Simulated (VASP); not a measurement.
A run of VASP 6.6.1 is set up as follows.

Contents of POSCAR:

```
TiSi
1.0
    3.7989490000      0.0000000000      0.0000000000
    0.0000000000      1.8066970000      2.1394810000
    0.0000000000     -1.8066970000      2.1394810000
Ti Si
1 1
Direct
    0.0000000000      0.0448360000      0.0448360000
    0.5000000000      0.5566640000      0.5566640000
```

The input INCAR.step1:

```
ALGO     = Normal         # electronic algorithm
EDIFF    = 1E-5           # SCF threshold, eV
EDIFFG   = -0.005         # ionic threshold
ENCUT    = 550            # plane-wave cutoff, eV
GGA      = PE             # functional
GGA_COMPAT= False        
IBRION   = 2              # ionic algorithm
ISIF     = 3              # what is computed and relaxed
ISMEAR   = 1              # smearing method
LASPH    = True           # aspherical terms in the spheres
LCHARG   = False          # write CHGCAR
LREAL    = False          # projectors in reciprocal space
LWAVE    = True           # write WAVECAR
NELM     = 120            # most SCF steps
NELMIN   = 4            
NSW      = 100            # ionic steps
PREC     = Accurate       # precision mode
SIGMA    = 0.2            # smearing width, eV
```

Contents of INCAR.step2:

```
ALGO     = Normal         # electronic algorithm
EDIFF    = 1E-7           # SCF threshold, eV
EDIFFG   = -0.01          # ionic threshold
ENCUT    = 550            # plane-wave cutoff, eV
GGA_COMPAT= False        
IBRION   = 2              # ionic algorithm
ISIF     = 3              # what is computed and relaxed
ISMEAR   = 1              # smearing method
ISTART   = 1            
IVDW     = 13             # dispersion correction
LASPH    = True           # aspherical terms in the spheres
LCHARG   = False          # write CHGCAR
LMIXTAU  = True         
LREAL    = False          # projectors in reciprocal space
LWAVE    = False          # write WAVECAR
METAGGA  = R2SCAN         # meta-GGA
NELM     = 120            # most SCF steps
NELMIN   = 4            
NSW      = 80             # ionic steps
PREC     = Accurate       # precision mode
SIGMA    = 0.2            # smearing width, eV
VDW_A1   = 0.51559235   
VDW_A2   = 5.77342911   
VDW_S6   = 1.0          
VDW_S8   = 0.6018749
```

Contents of KPOINTS:

```
Automatic mesh
0
Gamma
  4 5 5
  0.5 0 0
```

Potentials or basis: VASP PAW PBE potentials, release 64 (Ti_sv, Si).

Launch:

```console
$ cat potpaw_PBE.64/Ti_sv/POTCAR potpaw_PBE.64/Si/POTCAR > POTCAR
$ cp INCAR.step1 INCAR
$ mpirun -np 1 vasp_std > vasp.out
$ cp INCAR.step2 INCAR
$ mpirun -np 1 vasp_std > vasp.out
```

(1) Predict the band gap on the k mesh.

(2) Predict the dispersion energy per atom.

Answers

(1) zero (bands 8 and 9 overlap by 0.91 eV).

(2) -0.122 eV.

Caveat: the k points lie up to 0.45 Å⁻¹ apart in the final cell, too coarse for converged energies and pressures of a metal.

The r2SCAN+D4 cell relaxation behind this (2 atoms in its input) needed 7.4 min of wall time on one MPI rank of Intel Xeon 8481C. The host was shared with other jobs, which can slow a run.
